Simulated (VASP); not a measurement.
CaO, 2 atoms in the cell. Symmetry: Fm-3m, No. 225, cubic system. The conventional cell has a = 4.795 Å, b = 4.795 Å, c = 4.795 Å, α = 90.00°, β = 90.00°, γ = 90.00°. Ca (site symmetry m-3m) has 6 O at 2.40 Å within 3.2 Å. Within 3.2 Å of O (site symmetry m-3m) lie 6 Ca at 2.40 Å. 

| Quantity | Value |
| --- | --- |
| Program | VASP 6.6.1 |
| Task | single point |
| Functional | r2SCAN |
| Potentials or basis | VASP PAW PBE potentials, release 64 (Ca_sv, O) |
| Cutoff | 660 eV |
| k mesh | 6 × 6 × 6, shifted |
| Occupations | gaussian, width 0.01 eV |
| Spin | no spin polarisation |
| Dipole correction | no |
| Further INCAR settings | ALGO = Normal; EDIFF = 1e-06; NBANDS = 15; ISYM = 0 |

Potentials or basis: VASP PAW PBE potentials, release 64 (Ca_sv, O).

The run is started by

```sh
$ cat potpaw_PBE.64/Ca_sv/POTCAR potpaw_PBE.64/O/POTCAR > POTCAR
$ cp INCAR.step1 INCAR
$ mpirun -np 1 vasp_std > vasp.out
$ cp INCAR.step2 INCAR
$ mpirun -np 1 vasp_std > vasp.out
```

Hardware: 1 thread of Intel Xeon 8481C, with other jobs on the host.

**Question.** How long does it take, and how much memory?

**Answer.** Wall time 13 min on 1 thread of Intel Xeon 8481C (shared host), peak memory 0.37 GiB. Counts: k points 432.
